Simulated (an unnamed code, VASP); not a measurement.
# Na6W2SCl2O7: VASP beside the unnamed code

```
Na W Cl O S
1.0
     7.51810    0.00000    0.00000
     0.00000    7.51810    0.00000
     0.00000    0.00000    5.36000
Na W Cl O S
6 2 2 7 1
Cartesian
  3.8472 0.0000 2.0079
  -0.0658 3.7590 3.4194
  5.6829 1.9031 0.1043
  1.9884 2.0342 -0.2148
  1.9884 5.4839 -0.2148
  5.6829 5.6150 0.1043
  -0.2068 0.0000 2.8641
  3.7851 3.7590 2.6278
  3.9023 0.0000 4.5466
  0.0638 3.7590 0.8422
  5.9392 0.0000 1.7453
  3.8377 2.3335 1.5513
  3.8377 5.1846 1.5513
  2.2883 3.7590 3.6255
  -0.1428 1.4612 3.8862
  5.1561 3.7590 3.7782
  -0.1428 6.0569 3.8862
  1.4259 0.0000 1.4090
```

Alike in both runs: functional PBE; k mesh 3 × 3 × 4; occupations fermi-dirac, width 0.02 eV; no spin polarisation.

The unnamed code relaxed the structure, and its values are those at the end. VASP's run is a single point on that final structure, the one shown.

```csv
,VASP,unnamed code
version,VASP 6.6.1,unnamed code
potentials or method,"VASP PAW PBE potentials, release 64 (Na_pv, W_sv, Cl, O, S)","plane-wave PAW, scalar-relativistic"
plane-wave cutoff (eV),520,420
valence electrons in the cell,132,144
```

The unnamed code gave:

```
gap on the k mesh at the Fermi level (eV) : 3.59
pressure (GPa)                            : 4.4
rms of the force components (eV/Å)        : 0.004
```

Task: Estimate VASP's values.

Result: gap on the k mesh at the Fermi level (eV): 3.59; pressure (GPa): 5.3; rms of the force components (eV/Å): 0.157.

One of these differences is far larger than is usual between the two programs; its cause wasn't traced. With one functional, cell and mesh, what is left measures potentials, basis and numerics. VASP's potentials hold 132 valence electrons a cell and the unnamed code's 144, so a difference there can come from the potentials and not from the codes. The unnamed code's warnings: stress scf threshold loose.

Neither program's run includes spin-orbit coupling.

Run times:

|  | VASP | unnamed code |
| --- | --- | --- |
| wall time | not given | 157 s |
| run on | 1 core | 2 threads |
| processor | Intel Xeon Platinum 8488C (Sapphire Rapids) | Arm Neoverse V2 |
| launch command | `mpirun -np 1 vasp_std > vasp.out` | `dft run input.yaml --threads 2 --pin off --max-ram 5120MiB --backend cpu --events-out ev --progress --plain --runs-dir out` |

Each time is that of a single run on a shared host, so it is rough. The unnamed code's time covers its whole relaxation, of 9 steps. The unnamed code was a development build.
